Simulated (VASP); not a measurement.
A run of VASP 6.6.1 is set up as follows.

Contents of INCAR:

```
  PREC = Accurate
  ENCUT = 400
  EDIFF = 1E-6
  ISMEAR = 0
  SIGMA = 0.02
  LREAL = False
  LASPH = True
  NELM = 120
  ALGO = Normal
  ISIF = 2
  LWAVE = False
  LCHARG = True
  LDIPOL = True
  IDIPOL = 3
  DIPOL = 0.5 0.5 0.500
  GGA = PE
  IVDW = 12
  LELF = True
  LVHAR = True
  LVACPOTAV = True
  NBANDS = 19
  GGA_COMPAT = False
  NELMDL = -8
```

Contents of KPOINTS:

```
Automatic mesh
0
Gamma
  12 12 1
```

Contents of POSCAR:

```
ZrS2
1.0
    3.6524066083      0.0000000000      0.0000000000
   -1.8262033042      3.1630769078      0.0000000000
    0.0000000000      0.0000000000     32.0000000000
Zr S
1 2
Direct
    0.0000000000      0.0000000000      0.5000000000
    0.3333333333      0.6666666667      0.5454933495
    0.6666666667      0.3333333333      0.4545066505
```

Potentials or basis: VASP PAW PBE potentials, release 64 (Zr_sv, S).

Run with:

```sh
$ cat potpaw_PBE.64/Zr_sv/POTCAR potpaw_PBE.64/S/POTCAR > POTCAR
$ mpirun -np 1 vasp_std > vasp.out
```

Problem. Predict the band gap on the k mesh.

Solution. 1.12 eV (least direct gap 1.69 eV).

Problem. Predict the largest force.

Solution. 0.022 eV/Å.

Problem. Estimate the dispersion energy per atom.

Solution. -0.245 eV.

Forces on the atoms (eV/Å):
```
Zr   0.000  0.000  0.000
S    0.000  0.000  0.022
S    0.000  0.000 -0.022
```

The PBE+D3(BJ) single point behind this (3 atoms in its input) took 2.4 min (wall time) on one MPI rank of Intel Xeon 8481C. The host was shared, so the time is rough.
